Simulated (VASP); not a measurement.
# Li2ScS2 (R-3m) in VASP: a series of runs

The runs below take Li2ScS2 through single point, relaxation of cell and atoms, with PBE.

Everything below comes from runs of VASP 6.6.1. Logs are shortened: lines on timing, memory, paths and dates and some standing lists are left out, and cuts for length are marked.

## 1. The cell of the first run

It takes space group R-3m (No. 166, trigonal). The conventional cell has a = 3.686 Å, b = 3.686 Å, c = 20.796 Å, α = 90.00°, β = 90.00°, γ = 120.00°. Within 3.2 Å of Li (site symmetry 3m) lie 4 S at 2.39 to 2.57 Å and 3 Li at 2.59 Å and 1 Sc at 2.73 Å. Within 3.5 Å of Sc (site symmetry -3m) lie 6 S at 2.68 Å and 2 Li at 2.73 Å. Within 3.2 Å of S (site symmetry 3m) lie 4 Li at 2.39 to 2.57 Å and 3 Sc at 2.68 Å.

The cell was generated, and may not be a known phase.

## 2. Single point, PBE

File INCAR:

```
PREC = Accurate
ENCUT = 520
EDIFF = 1E-6
ISMEAR = 0
SIGMA = 0.2
LREAL = False
LASPH = True
NELM = 60
ALGO = Normal
ISIF = 2
LWAVE = False
LCHARG = True
GGA = PE
LELF = True
LVHAR = True
NBANDS = 22
```

File KPOINTS:

```
Automatic mesh
0
Gamma
  5 5 5
```

File POSCAR:

```
Li2ScS2
1.0
    1.8428262310      1.0639562186      6.9319853436
   -1.8428262310      1.0639562186      6.9319853436
    0.0000000000     -2.1279124430      6.9319853427
Li Sc S
2 1 2
Direct
    0.3688284931      0.3688284931      0.3688284931
    0.6311715069      0.6311715069      0.6311715069
    0.5000000000      0.5000000000      0.5000000000
    0.2451857273      0.2451857273      0.2451857273
    0.7548142727      0.7548142727      0.7548142727
```

Potentials or basis: VASP PAW PBE potentials, release 64 (Li_sv, Sc_sv, S).

Command:

```console
$ cat potpaw_PBE.64/Li_sv/POTCAR potpaw_PBE.64/Sc_sv/POTCAR potpaw_PBE.64/S/POTCAR > POTCAR
$ mpirun -np 1 vasp_std > vasp.out
```

OUTCAR:

```text
PREC = Accurate
   ENCUT = 520
   EDIFF = 1E-6
   ISMEAR = 0
   LREAL = False
   LASPH = True
   NELM = 60
   ISIF = 2
   GGA = PE

 ion  position               nearest neighbor table
   1  0.369  0.369  0.369-   5 2.39   5 2.39   5 2.39   4 2.57   2 2.59   2 2.59   2 2.59   3 2.73

   2  0.631  0.631  0.631-   4 2.39   4 2.39   4 2.39   5 2.57   1 2.59   1 2.59   1 2.59   3 2.73

   3  0.500  0.500  0.500-   4 2.68   5 2.68   4 2.68   4 2.68   5 2.68   5 2.68   2 2.73   1 2.73

   4  0.245  0.245  0.245-   2 2.39   2 2.39   2 2.39   1 2.57   3 2.68   3 2.68   3 2.68
   5  0.755  0.755  0.755-   1 2.39   1 2.39   1 2.39   2 2.57   3 2.68   3 2.68   3 2.68

  LATTYP: Found a trigonal (rhomboedric) cell.
 ALAT       =     7.2512365950
 COS(alpha) =     0.8708261466

  Lattice vectors:

 A1 = (   1.8428262310,   1.0639562186,   6.9319853436)
 A2 = (  -1.8428262310,   1.0639562186,   6.9319853436)
 A3 = (   0.0000000000,  -2.1279124430,   6.9319853427)

Analysis of symmetry for initial positions (statically):
=====================================================================
 Subroutine PRICEL returns:
 Original cell was already a primitive cell.

 Routine SETGRP: Setting up the symmetry group for a
 trigonal (rhombohedral) supercell.

 Subroutine GETGRP returns: Found 12 space group operations
 (whereof 12 operations were pure point group operations)
 out of a pool of 12 trial point group operations.

The static configuration has the point symmetry D_3d.

Analysis of symmetry for dynamics (positions and initial velocities):
=====================================================================
 Subroutine PRICEL returns:
 Original cell was already a primitive cell.

 Routine SETGRP: Setting up the symmetry group for a
 trigonal (rhombohedral) supercell.

 Subroutine GETGRP returns: Found 12 space group operations
 (whereof 12 operations were pure point group operations)
 out of a pool of 12 trial point group operations.

The dynamic configuration has the point symmetry D_3d.

 Subroutine INISYM returns: Found 12 space group operations
 (whereof 12 operations are pure point group operations),
 and found     1 'primitive' translations

----------------------------------------------------------------------------------------

                                     Primitive cell

  volume of cell :      81.5487

  direct lattice vectors                    reciprocal lattice vectors
     1.842826231  1.063956219  6.931985344     0.271322381  0.156648049  0.048086272
    -1.842826231  1.063956219  6.931985344    -0.271322381  0.156648049  0.048086272
     0.000000000 -2.127912443  6.931985343     0.000000000 -0.313296099  0.048086272

  length of vectors
     7.251236595  7.251236595  7.251236595     0.316964880  0.316964880  0.316964880

  position of ions in fractional coordinates (direct lattice)
     0.368828493  0.368828493  0.368828493
     0.631171507  0.631171507  0.631171507
     0.500000000  0.500000000  0.500000000
     0.245185727  0.245185727  0.245185727
     0.754814273  0.754814273  0.754814273

  ion indices of the primitive-cell ions
   primitive index   ion index
                 1           1
                 2           2
                 3           3
                 4           4
                 5           5

----------------------------------------------------------------------------------------

 KPOINTS: Automatic mesh

Automatic generation of k-mesh.
 Grid dimensions read from file:
 generate k-points for:    5    5    5

 Generating k-lattice:

  Cartesian coordinates                     Fractional coordinates (reciprocal lattice)
     0.054264476  0.031329610  0.009617254     0.200000000 -0.000000000  0.000000000
    -0.054264476  0.031329610  0.009617254    -0.000000000  0.200000000  0.000000000
     0.000000000 -0.062659220  0.009617254     0.000000000  0.000000000  0.200000000

  Length of vectors
     0.063392976  0.063392976  0.063392976

  Shift w.r.t. Gamma in fractional coordinates (k-lattice)
     0.000000000  0.000000000  0.000000000

 Subroutine IBZKPT returns following result:
 ===========================================

 Found     19 irreducible k-points:

 Following reciprocal coordinates:
            Coordinates               Weight
  0.000000  0.000000  0.000000      1.000000
  0.200000 -0.000000  0.000000      6.000000
  0.400000 -0.000000 -0.000000      6.000000
  0.200000  0.200000  0.000000      6.000000
  0.400000  0.200000  0.000000     12.000000
 -0.400000  0.200000  0.000000     12.000000
[... 11 lines left out ...]
  0.400000  0.400000  0.400000      2.000000
 -0.400000  0.400000  0.400000      6.000000
   k-points           NKPTS =     19   k-points in BZ     NKDIM =     19   number of bands    NBANDS=     22
   number of dos      NEDOS =    301   number of ions     NIONS =      5
   total plane-waves  NPLWV = 157464
   dimension x,y,z NGX =    54 NGY =   54 NGZ =   54
   dimension x,y,z NGXF=   108 NGYF=  108 NGZF=  108
   ions per type =               2   1   2
   NGX,Y,Z   is equivalent  to a cutoff of  12.38, 12.38, 12.38 a.u.
   NGXF,Y,Z  is equivalent  to a cutoff of  24.76, 24.76, 24.76 a.u.
 SYSTEM =  unknown system
   PREC   = accura    normal or accurate (medium, high low for compatibility)
   ISTART =      0    job   : 0-new  1-cont  2-samecut
   ICHARG =      2    charge: 1-file 2-atom 10-const
   ISPIN  =      1    spin polarized calculation?
   LNONCOLLINEAR =      F non collinear calculations
   LSORBIT =      F    spin-orbit coupling
   LASPH  =      T    aspherical Exc in radial PAW
   ENCUT  =  520.0 eV  38.22 Ry    6.18 a.u.  13.48 13.48 13.48*2*pi/ulx,y,z
   NELM   =     60;   NELMIN=  2; NELMDL= -5     # of ELM steps
   EDIFF  = 0.1E-05   stopping-criterion for ELM
   LREAL  =      F    real-space projection
   EDIFFG = 0.1E-04   stopping-criterion for IOM
   NSW    =      0    number of steps for IOM
   IBRION =     -1    ionic relax: 0-MD 1-quasi-New 2-CG
   NFREE  =      0    steps in history (QN), initial steepest desc. (CG)
   ISIF   =      2    stress and relaxation
   ISYM   =      2    0-nonsym 1-usesym 2-fastsym
   POTIM  = 0.5000    time-step for ionic-motion
   TEBEG  =    0.0;   TEEND  =   0.0 temperature during run
   PSTRESS=    0.0 pullay stress
   NELECT =      29.0000    total number of electrons
   NUPDOWN=      -1.0000    fix difference up-down
   EMIN   =  10.00;   EMAX   =-10.00  energy-range for DOS
   EFERMI =   0.00;   METHOD = LEGACY
   ISMEAR =     0;   SIGMA  =   0.20  broadening in eV -4-tet -1-fermi 0-gaus
   EFERMI_NEDOS =   21; number of points for ismear=-14 and -15
   IALGO  =     38    algorithm
   IMIX   =      4    mixing-type and parameters
     AMIX     =   0.40;   BMIX     =  1.00
     AMIX_MAG =   1.60;   BMIX_MAG =  1.00
  volume/ion in A,a.u.               =      16.31       110.06
  Fermi-wavevector in a.u.,A,eV,Ry     =   1.159850  2.191799 18.303264  1.345252
  Thomas-Fermi vector in A             =   2.296438
   LORBIT       =      0    0 simple, 1 ext, 2 COOP (PROOUT), +10 PAW based schemes
   GGA     = PE    functional components
   LHFCALC =     F    Hartree Fock is set to
   AEXX    =    0.0000 exact exchange contribution
   IVDW    =     0    specifies the selected vdW correction
   LEPSILON=     F    determine dielectric tensor
   LRPA    =     F    only Hartree local field effects (RPA)
 non-spin polarized calculation
 Gauss-broadening in eV      SIGMA  =   0.20
  energy-cutoff  :      520.00
  volume of cell :       81.55
 maximum number of plane-waves:      2205
 NGX is ok and might be reduce to    54

 number of electron      28.9999999 magnetization

 Free energy of the ion-electron system (eV)
  ---------------------------------------------------
  ext. energy  EPLUGINS =         0.00000000
  ---------------------------------------------------
  free energy    TOTEN  =       -25.23495022 eV

  energy without entropy =      -25.19351284  energy(sigma->0) =      -25.21423153

 E-fermi :   5.7307     XC(G=0):  -9.5376

 val. band max:        5.7073888887   @ k =  -0.4000   0.4000   0.0000
 cond. band min:       5.8058830211   @ k =  -0.2000   0.4000   0.2000
 fundamental gap:      0.0984941325
 Fermi energy:         5.7306853883

 k-point     1 :       0.0000    0.0000    0.0000
  band No.  band energies     occupation
      1     -44.6394      2.00000
      2     -41.4829      2.00000
      3     -41.4278      2.00000
      4     -23.2737      2.00000
      5     -23.2737      2.00000
      6     -23.2670      2.00000
[... 14 lines left out ...]
     21       9.1233      0.00000
     22      11.0087      0.00000

 k-point     2 :       0.2000   -0.0000    0.0000
  band No.  band energies     occupation
      1     -44.6362      2.00000
      2     -41.4776      2.00000
      3     -41.4319      2.00000
      4     -23.3125      2.00000
      5     -23.2824      2.00000
      6     -23.2583      2.00000
[... 14 lines left out ...]
     21      10.1095      0.00000
     22      10.9257      0.00000

 k-point     3 :       0.4000   -0.0000   -0.0000
  band No.  band energies     occupation
      1     -44.6311      2.00000
      2     -41.4659      2.00000
      3     -41.4417      2.00000
      4     -23.3745      2.00000
      5     -23.2965      2.00000
      6     -23.2442      2.00000
[... 14 lines left out ...]
     21       9.7252      0.00000
     22      10.0654      0.00000
[... 351 lines left out ...]
 k-point    18 :       0.4000    0.4000    0.4000
  band No.  band energies     occupation
      1     -44.6394      2.00000
      2     -41.4830      2.00000
      3     -41.4276      2.00000
      4     -23.2737      2.00000
      5     -23.2737      2.00000
      6     -23.2669      2.00000
[... 14 lines left out ...]
     21       8.8497      0.00000
     22       9.7231      0.00000

 k-point    19 :      -0.4000    0.4000    0.4000
  band No.  band energies     occupation
      1     -44.6362      2.00000
      2     -41.4778      2.00000
      3     -41.4316      2.00000
      4     -23.3125      2.00000
      5     -23.2824      2.00000
      6     -23.2582      2.00000
[... 14 lines left out ...]
     21       9.6544      0.00000
     22      10.1834      0.00000

------------------------ aborting loop because EDIFF is reached ----------------------------------------

  FORCE on cell =-STRESS in cart. coord.  units (eV):
  Direction    XX          YY          ZZ          XY          YZ          ZX
  --------------------------------------------------------------------------------------
  -------------------------------------------------------------------------------------
  Total       -0.0608219     -0.0608219      0.2949845      0.0000000     -0.0000000      0.0000000
  in kB       -1.1949598     -1.1949598      5.7955245      0.0000000     -0.0000000      0.0000000
  external PRESSURE =       1.1352016 kB  Pullay stress =       0.0000000 kB

 VOLUME and BASIS-vectors are now :
 -----------------------------------------------------------------------------
  energy-cutoff  :      520.00
  volume of cell :       81.55
      direct lattice vectors                 reciprocal lattice vectors
     1.842826231  1.063956219  6.931985344     0.271322381  0.156648049  0.048086272
    -1.842826231  1.063956219  6.931985344    -0.271322381  0.156648049  0.048086272
     0.000000000 -2.127912443  6.931985343     0.000000000 -0.313296099  0.048086272

 POSITION                                       TOTAL-FORCE (eV/Angst)
 -----------------------------------------------------------------------------------
      0.00000     -0.00000      7.67014        -0.000000     -0.000000      0.004762
      0.00000     -0.00000     13.12581        -0.000000      0.000000     -0.004762
      0.00000     -0.00000     10.39798         0.000000      0.000000     -0.000000
      0.00000     -0.00000      5.09887        -0.000000     -0.000000      0.024388
      0.00000     -0.00000     15.69708        -0.000000      0.000000     -0.024388
 -----------------------------------------------------------------------------------
    total drift:                                0.000000     -0.000000     -0.000000

  FREE ENERGIE OF THE ION-ELECTRON SYSTEM (eV)
  ---------------------------------------------------
  free  energy   TOTEN  =       -25.2349502180 eV

  energy  without entropy=      -25.1935128372  energy(sigma->0) =      -25.21423153
```

Wall time 2.2 min (1 thread of Intel Xeon Platinum 8488C (Sapphire Rapids), shared host); peak memory 0.36 GiB.

Results:

```yaml
Free_energy: -25.2350 eV
Largest_force: 0.024 eV/Å
Band_gap_on_the_k_mesh: zero (an odd number of electrons rules out a gap without spin polarisation)
```

Forces in eV/Å, atoms in the order of the input:
```
Li   0.000  0.000  0.005
Li   0.000  0.000 -0.005
Sc   0.000  0.000  0.000
S    0.000  0.000  0.024
S    0.000  0.000 -0.024
```

Caveat: the k points lie up to 0.40 Å⁻¹ apart, too coarse for converged energies and pressures of a metal; the cutoff is under 1.25 times the usual one of these potentials, so pressure, stress and relaxed cells hold a basis-set (Pulay) error.

(Part 1 of 2 ends here.)

The gap in the log of VASP goes by the Fermi energy; the results here count the filled bands.